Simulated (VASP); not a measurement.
Wanted: the native input for a VASP 6.6.1 run.

- Task: single point
- Functional: PBE
- Potentials or basis: VASP PAW PBE potentials, release 64 (Ba_sv, Ti_sv, O)
- Cutoff: 600 eV
- k mesh: 8 × 8 × 8
- Occupations: gaussian, width 0.02 eV
- Spin: no spin polarisation
- Dipole correction: no
- Further INCAR settings: ALGO = Normal; EDIFF = 1e-06; NBANDS = 28

The structure of BaTiO3 lies in POSCAR:

```
BaTiO3
1.0
    4.0192481781      0.0000000000      0.0000000000
    0.0000000000      4.0192481781      0.0000000000
    0.0000000000      0.0000000000      4.0192481781
Ba Ti O
1 1 3
Direct
    0.5000000000      0.5000000000      0.5000000000
    0.0000000000      0.0000000000      0.0000000000
    0.5000000000      0.0000000000      0.0000000000
    0.0000000000      0.5000000000      0.0000000000
    0.0000000000      0.0000000000      0.5000000000
```

The input as run:

INCAR

```
SYSTEM = BaTiO3
  PREC = Accurate
  ENCUT = 600
  EDIFF = 1E-6
  ISMEAR = 0
  SIGMA = 0.02
  LREAL = .False.
  LASPH = .True.
  NELM = 120
  ALGO = Normal
  ISIF = 2
  LWAVE = .False.
  LCHARG = .True.
  GGA = PE
  LELF = .True.
  LVHAR = .True.
  NBANDS = 28
  GGA_COMPAT = .False.
```

KPOINTS

```
Automatic mesh
0
Gamma
  8 8 8
  0 0 0
```

Potentials or basis: VASP PAW PBE potentials, release 64 (Ba_sv, Ti_sv, O).

Launch:

```sh
$ cat potpaw_PBE.64/Ba_sv/POTCAR potpaw_PBE.64/Ti_sv/POTCAR potpaw_PBE.64/O/POTCAR > POTCAR
$ mpirun -np 1 vasp_std > vasp.out
```

Results of the run:

```json
{
  "Pressure": "1.5 GPa",
  "Band gap on the k mesh": "1.72 eV (least direct gap 1.88 eV)"
}
```

Caveat: spin-orbit coupling is left out, which moves the levels of the heavy elements.

Wall time 93 s on 1 thread of Oxide Virtual Turin-like Processor, with other jobs on the host, peak memory 0.2 GiB.
